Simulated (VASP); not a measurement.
Write the native input for VASP 6.6.1 that does the following.

- Task: single point
- Functional: PBE
- Potentials or basis: VASP PAW PBE potentials, release 64 (Sn_d, Br)
- Cutoff: 500 eV
- k mesh: 4 × 4 × 4
- Occupations: gaussian, width 0.1 eV
- Spin: no spin polarisation
- Dipole correction: no
- Further INCAR settings: ALGO = Normal; EDIFF = 1e-06; NBANDS = 26

The structure of SnBr3 lies in POSCAR:

```
SnBr3
1.0
    0.0000000000      3.8116118336      3.8116118336
    3.8116118336      0.0000000000      3.8116118336
    3.8116118336      3.8116118336      0.0000000000
Sn Br
1 3
Direct
    0.5000000000      0.5000000000      0.5000000000
    0.2500000000      0.2500000000      0.2500000000
    0.7500000000      0.7500000000      0.7500000000
    0.0000000000      0.0000000000      0.0000000000
```

The cell was generated, and may not be a known phase.

One way to write it, as run:

INCAR

```
PREC     = Accurate       # precision mode
ENCUT    = 500            # plane-wave cutoff, eV
EDIFF    = 1E-6           # SCF threshold, eV
ISMEAR   = 0              # smearing method
SIGMA    = 0.1            # smearing width, eV
LREAL    = False          # projectors in reciprocal space
LASPH    = True           # aspherical terms in the spheres
NELM     = 120            # most SCF steps
ALGO     = Normal         # electronic algorithm
ISIF     = 2              # what is computed and relaxed
LWAVE    = False          # write WAVECAR
LCHARG   = True           # write CHGCAR
GGA      = PE             # functional
LELF     = True           # ELF
LVHAR    = True         
NBANDS   = 26             # bands
GGA_COMPAT= False
```

KPOINTS

```
Automatic mesh
0
Gamma
  4 4 4
```

Potentials or basis: VASP PAW PBE potentials, release 64 (Sn_d, Br).

Command:

```sh
$ cat potpaw_PBE.64/Sn_d/POTCAR potpaw_PBE.64/Br/POTCAR > POTCAR
$ mpirun -np 1 vasp_std > vasp.out
```

Results of the run:

```json
{"Pressure": "-0.3 GPa", "Band gap on the k mesh": "zero (an odd number of electrons rules out a gap without spin polarisation)"}
```

Caveat: spin-orbit coupling is left out, which moves the levels of the heavy elements; an odd number of electrons without spin polarisation forces a metal; a magnetic or distorted state may lie lower.

Wall time 25 s on 1 thread of Intel Xeon 8481C, with other jobs on the host, peak memory 0.24 GiB.
